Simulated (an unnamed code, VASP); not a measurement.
One calculation of ZrB, two programs

```xyz
4
Lattice="1.5956 0.9212 6.2879 -1.5956 0.9212 6.2879 0.0000 -1.8425 6.2879" Properties=species:S:1:pos:R:3 pbc="T T T"
Zr    0.0000    0.0000   17.1434
Zr    0.0000    0.0000    1.7204
B     0.0000    0.0000   12.5709
B     0.0000    0.0000    6.2929
```

Change from the starting cell: species swapped into the TePt type (R-3m, No. 166).

Alike in both runs: task relaxation of cell and atoms; functional PBE; k mesh 12 × 12 × 12; occupations gaussian, width 0.1 eV; no spin polarisation.

|  | VASP | unnamed code |
| --- | --- | --- |
| version | VASP 6.6.1 | unnamed code |
| potentials or method | VASP PAW PBE potentials, release 64 (Zr_sv, B) | scalar-relativistic, plane waves, PAW |
| plane-wave cutoff (eV) | 600 | 420 |
| valence electrons in the cell | 30 | 30 |

```csv
,VASP,unnamed code,unnamed code less VASP
"gap on the k mesh at the Fermi level, each at its own relaxed structure (eV)",none,none,-
relaxed volume (Å³/atom),13.91,13.91,-0.007
relaxed length of the cell vector where the two differ most in proportion (Å),6.566,6.566,0.0000
```

A gap of «none» marks a metal or a gap that the smearing closes.

How long it took:

|  | VASP | unnamed code |
| --- | --- | --- |
| wall time | not given | 51 s |
| run on | 1 core | 1 thread |
| processor | Intel Xeon Platinum 8375C (Ice Lake) | Arm Neoverse V2 |
| launch command | `mpirun -np 1 vasp_std > vasp.out` | `dft run input.yaml --threads 1 --pin off --max-ram 2560MiB --backend cpu --events-out ev --progress --plain --runs-dir out` |

Each run was timed once on a host shared with other jobs, which can slow it. The unnamed code's time covers its whole relaxation, of 6 steps. The unnamed code was a development build.
